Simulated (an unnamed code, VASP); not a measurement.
**Li2S3: VASP beside the unnamed code**

```
Li S
1.0
     4.60272    0.00000    0.00000
    -2.30136    3.98607    0.00000
     0.00000    0.00000    6.00433
Li S
2 3
Direct
  0.66667 0.33333 0.90374
  0.33333 0.66667 0.90374
  0.74955 0.00000 0.33333
  0.25045 0.25045 0.33333
  0.00000 0.74955 0.33333
```

Alike in both runs: task relaxation of cell and atoms; functional PBE; k mesh 6 × 6 × 4; occupations gaussian, width 0.1 eV; no spin polarisation.

|  | VASP | unnamed code |
| --- | --- | --- |
| version | VASP 6.6.1 | unnamed code |
| potentials or method | VASP PAW PBE potentials, release 64 (Li_sv, S), cutoff 600 eV | scalar-relativistic, plane waves, PAW |
| valence electrons in the cell | 24 | 24 |

The unnamed code gave:

| Property | Result |
| --- | --- |
| gap on the k mesh at the Fermi level, each at its own relaxed structure (eV) | none |
| relaxed volume (Å³/atom) | 16.19 |
| relaxed length of the cell vector where the two differ most in proportion (Å) | 3.811 |

Question: Which values does VASP return?

Answer: gap on the k mesh at the Fermi level, each at its own relaxed structure (eV): none; relaxed volume (Å³/atom): 16.20; relaxed length of the cell vector where the two differ most in proportion (Å): 3.808.

A gap of «none» marks a metal or a gap that the smearing closes.

Noted on VASP's run: the cutoff is under 1.25 times that of the potentials, so the pressure is a little rough; the volume moved by over 15 %.

Run times:

- unnamed code: 52 s of wall time on 1 thread of an Arm Neoverse V2, started by `dft run input.yaml --threads 1 --pin off --max-ram 2560MiB --backend cpu --events-out ev --progress --plain --runs-dir out`.

Each time is that of a single run on a shared host, so it is rough. The unnamed code's time covers its whole relaxation, of 11 steps. The unnamed code was a development build. These times show the scale of the cost.
